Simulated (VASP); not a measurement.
# SrTiO3 (Pm-3m) in VASP: further runs, part 2 of 2

VASP 6.6.1. Earlier steps stand in the parts before.

### 3 Single point, HSE06 (strain -4.0%)

Contents of POSCAR:

```
SrTiO3
1.0
    3.7505774415      0.0000000000      0.0000000000
    0.0000000000      3.7505774415      0.0000000000
    0.0000000000      0.0000000000      3.7505774415
Sr Ti O
1 1 3
Direct
    0.0000000000      0.0000000000      0.0000000000
    0.5000000000      0.5000000000      0.5000000000
    0.5000000000      0.5000000000      0.0000000000
    0.5000000000      0.0000000000      0.5000000000
    0.0000000000      0.5000000000      0.5000000000
```

Contents of INCAR.step1:

```
SYSTEM = SrTiO3
ALGO     = Normal         ! electronic algorithm
EDIFF    = 1E-5           ! SCF threshold, eV
ENCUT    = 520            ! plane-wave cutoff, eV
GGA      = PE             ! functional
ISIF     = 2              ! what is computed and relaxed
ISMEAR   = 0              ! smearing method
LASPH    = .True.         ! aspherical terms in the spheres
LREAL    = .False.        ! projectors in reciprocal space
LWAVE    = .True.         ! write WAVECAR
NBANDS   = 28             ! bands
NELM     = 100            ! most SCF steps
PREC     = Accurate       ! precision mode
SIGMA    = 0.01           ! smearing width, eV
```

Contents of INCAR.step2:

```
SYSTEM = SrTiO3
ALGO     = Normal         ! electronic algorithm
EDIFF    = 1E-6           ! SCF threshold, eV
ENCUT    = 520            ! plane-wave cutoff, eV
GGA      = PE             ! functional
HFSCREEN = 0.2079         ! screening, 1/A
ISIF     = 2              ! what is computed and relaxed
ISMEAR   = 0              ! smearing method
ISTART   = 1            
LASPH    = .True.         ! aspherical terms in the spheres
LCHARG   = .True.         ! write CHGCAR
LELF     = .True.         ! ELF
LHFCALC  = .True.         ! exact exchange
LREAL    = .False.        ! projectors in reciprocal space
LVHAR    = .True.       
LWAVE    = .False.        ! write WAVECAR
NBANDS   = 28             ! bands
NELM     = 100            ! most SCF steps
PREC     = Accurate       ! precision mode
PRECFOCK = Fast         
SIGMA    = 0.01           ! smearing width, eV
```

Contents of KPOINTS:

```
k-points
0
Gamma
  4 4 4
  0 0 0
```

Potentials or basis: VASP PAW PBE potentials, release 64 (Sr_sv, Ti_sv, O).

The run is started by

```console
> cat potpaw_PBE.64/Sr_sv/POTCAR potpaw_PBE.64/Ti_sv/POTCAR potpaw_PBE.64/O/POTCAR > POTCAR
> cp INCAR.step1 INCAR
> mpirun -np 1 vasp_std > vasp.out
> cp INCAR.step2 INCAR
> mpirun -np 1 vasp_std > vasp.out
```

OUTCAR:

```text
SYSTEM = SrTiO3
   EDIFF = 1E-6
   ENCUT = 520
   GGA = PE
   HFSCREEN = 0.2079
   ISIF = 2
   ISMEAR = 0
   ISTART = 1
   LASPH = .True.
   LHFCALC = .True.
   LREAL = .False.
   NELM = 100
   PREC = Accurate
   PRECFOCK = Fast

 ion  position               nearest neighbor table
   1  0.000  0.000  0.000-   3 2.65   4 2.65   5 2.65   4 2.65   5 2.65   3 2.65   5 2.65   5 2.65
                             3 2.65   4 2.65   4 2.65   3 2.65   2 3.25   2 3.25   2 3.25   2 3.25
[... 510 lines left out ...]
  --------------------------------------------------------------------------------------
  -------------------------------------------------------------------------------------
  Total        9.4827053      9.4827053      9.4827053      0.0000000     -0.0000000      0.0000000
  in kB      287.9707804    287.9707804    287.9707804      0.0000000     -0.0000000      0.0000000
  external PRESSURE =     287.9707804 kB  Pullay stress =       0.0000000 kB

 VOLUME and BASIS-vectors are now :
 -----------------------------------------------------------------------------
  energy-cutoff  :      520.00
  volume of cell :       52.76
      direct lattice vectors                 reciprocal lattice vectors
     3.750577441  0.000000000  0.000000000     0.266625610  0.000000000  0.000000000
     0.000000000  3.750577441  0.000000000     0.000000000  0.266625610  0.000000000
     0.000000000  0.000000000  3.750577441     0.000000000  0.000000000  0.266625610

 POSITION                                       TOTAL-FORCE (eV/Angst)
 -----------------------------------------------------------------------------------
      0.00000      0.00000      0.00000         0.000000      0.000000      0.000000
      1.87529      1.87529      1.87529         0.000000      0.000000      0.000000
      1.87529      1.87529      0.00000         0.000000      0.000000      0.000000
      1.87529      0.00000      1.87529         0.000000      0.000000      0.000000
      0.00000      1.87529      1.87529         0.000000      0.000000      0.000000
 -----------------------------------------------------------------------------------
    total drift:                                0.000007     -0.000016      0.000014

  FREE ENERGIE OF THE ION-ELECTRON SYSTEM (eV)
  ---------------------------------------------------
  free  energy   TOTEN  =       -48.0757335369 eV

  energy  without entropy=      -48.0757335369  energy(sigma->0) =      -48.07573354
```

OUTCAR.step1:

```text
SYSTEM = SrTiO3
   EDIFF = 1E-5
   ENCUT = 520
   GGA = PE
   ISIF = 2
[... 529 lines left out ...]
      1.87529      1.87529      1.87529         0.000000      0.000000      0.000000
      1.87529      1.87529      0.00000         0.000000      0.000000      0.000000
      1.87529      0.00000      1.87529         0.000000      0.000000      0.000000
      0.00000      1.87529      1.87529         0.000000      0.000000      0.000000
 -----------------------------------------------------------------------------------
    total drift:                                0.000000      0.000000      0.000000

  FREE ENERGIE OF THE ION-ELECTRON SYSTEM (eV)
  ---------------------------------------------------
  free  energy   TOTEN  =       -39.2658753668 eV

  energy  without entropy=      -39.2658753668  energy(sigma->0) =      -39.26587537
```

OSZICAR.step1:

```text
N       E                     dE             d eps       ncg     rms          rms(c)
DAV:   1     0.442212872843E+03    0.44221E+03   -0.21813E+04   560   0.163E+03
DAV:   2    -0.559033706114E+01   -0.44780E+03   -0.42877E+03   644   0.452E+02
DAV:   3    -0.470746685276E+02   -0.41484E+02   -0.41215E+02   764   0.136E+02
DAV:   4    -0.490454033961E+02   -0.19707E+01   -0.19668E+01   816   0.241E+01
DAV:   5    -0.490819956440E+02   -0.36592E-01   -0.36580E-01   772   0.306E+00    0.323E+01
DAV:   6    -0.390837168072E+02    0.99983E+01   -0.47488E+01   704   0.683E+01    0.184E+01
DAV:   7    -0.392552290053E+02   -0.17151E+00   -0.57472E+00   692   0.182E+01    0.132E+01
DAV:   8    -0.393245263714E+02   -0.69297E-01   -0.10420E+00   680   0.115E+01    0.320E+00
DAV:   9    -0.392681459489E+02    0.56380E-01   -0.20479E-01   680   0.545E+00    0.861E-01
DAV:  10    -0.392697776709E+02   -0.16317E-02   -0.83446E-02   700   0.216E+00    0.586E-01
DAV:  11    -0.392659896553E+02    0.37880E-02   -0.16482E-02   772   0.948E-01    0.137E-01
DAV:  12    -0.392658957075E+02    0.93948E-04   -0.88075E-04   664   0.321E-01    0.109E-01
DAV:  13    -0.392658982517E+02   -0.25442E-05   -0.86681E-04   716   0.240E-01    0.562E-02
DAV:  14    -0.392658795254E+02    0.18726E-04   -0.10453E-04   696   0.937E-02    0.267E-02
DAV:  15    -0.392658753668E+02    0.41586E-05   -0.35221E-05   564   0.409E-02
   1 F= -.39265875E+02 E0= -.39265875E+02  d E =-.182937E-54
```

It took 36 min on 1 thread of Intel Xeon 8259CL, shared host; peak memory 0.28 GiB.

Results:

* Free energy: -48.0757 eV
* Pressure: 28.8 GPa
* Band gap on the k mesh: 3.56 eV (least direct gap 3.86 eV)

Levels at points of the mesh, in eV from the valence-band top:
| k point | band 16 | band 17 | band 18 | band 19 | band 20 | band 21 | band 22 | band 23 | band 24 | band 25 |
| --- | --- | --- | --- | --- | --- | --- | --- | --- | --- | --- |
| (0.00, 0.00, 0.00) | -1.49 | -1.49 | -0.30 | -0.30 | -0.30 | 3.56 | 3.56 | 3.56 | 6.64 | 6.64 |
| (0.50, 0.00, 0.00) | -2.83 | -2.83 | -2.51 | -0.78 | -0.78 | 3.83 | 6.18 | 6.18 | 6.79 | 9.55 |
| (0.50, 0.50, 0.00) | -3.55 | -1.86 | -1.82 | -1.82 | -0.12 | 6.20 | 6.20 | 6.80 | 8.07 | 10.36 |
| (0.50, 0.50, 0.50) | -4.38 | -4.38 | 0.00 | 0.00 | 0.00 | 7.16 | 7.16 | 7.16 | 9.17 | 9.17 |

Caveat: the cell differs from its parent crystal (strain -4.0%); the cell stands under pressure; the PAW data sets were made with another functional, which shifts forces and pressure a little. A k mesh can miss the band edges.
